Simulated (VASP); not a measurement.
Set up this calculation in VASP 6.6.1, as the native input.

| Property | Result |
| --- | --- |
| Task | single point |
| Functional | LDA |
| Potentials or basis | VASP PAW LDA potentials, release 64 (W_sv, S) |
| Cutoff | 520 eV |
| k mesh | 10 × 10 × 10 |
| Occupations | gaussian, width 0.01 eV |
| Spin | no spin polarisation |
| Dipole correction | no |
| Further INCAR settings | ALGO = Normal; EDIFF = 1e-07; NBANDS = 20 |

The structure of WS2 lies in POSCAR:

```
WS2
1.0
    1.5858866962      0.9156121110      6.2374692460
   -1.5858866962      0.9156121110      6.2374692460
    0.0000000000     -1.8312242219      6.2374692460
W S
1 2
Direct
   -0.0000115687     -0.0000115687     -0.0000115687
    0.4167981751      0.4167981751      0.4167981751
    0.2498800602      0.2498800602      0.2498800602
```

These files were run (other wordings do the same):

INCAR

```
SYSTEM = WS2
  ALGO = Normal
  EDIFF = 1E-7
  ENCUT = 520
  ISIF = 2
  ISMEAR = 0
  LASPH = .TRUE.
  LCHARG = .FALSE.
  LREAL = .FALSE.
  LWAVE = .FALSE.
  NBANDS = 20
  NELM = 80
  PREC = Accurate
  SIGMA = 0.01
```

KPOINTS

```
k-points
0
G
  10 10 10
  0 0 0
```

Potentials or basis: VASP PAW LDA potentials, release 64 (W_sv, S).

Command:

```console
$ cat potpaw_LDA.64/W_sv/POTCAR potpaw_LDA.64/S/POTCAR > POTCAR
$ mpirun -np 1 vasp_std > vasp.out
```

It gave:

| Property | Result |
| --- | --- |
| Pressure | -4.4 GPa |
| Largest force | 0.251 eV/Å |
| Band gap on the k mesh | 1.06 eV (least direct gap 2.18 eV) |

Caveat: the cell stands under tension; spin-orbit coupling is left out, which moves the levels of the heavy elements.

Run time: 2 min on 1 thread of Intel(R) Xeon(R) 6975P-C (Granite Rapids), with other jobs on the host, peak memory 0.33 GiB.
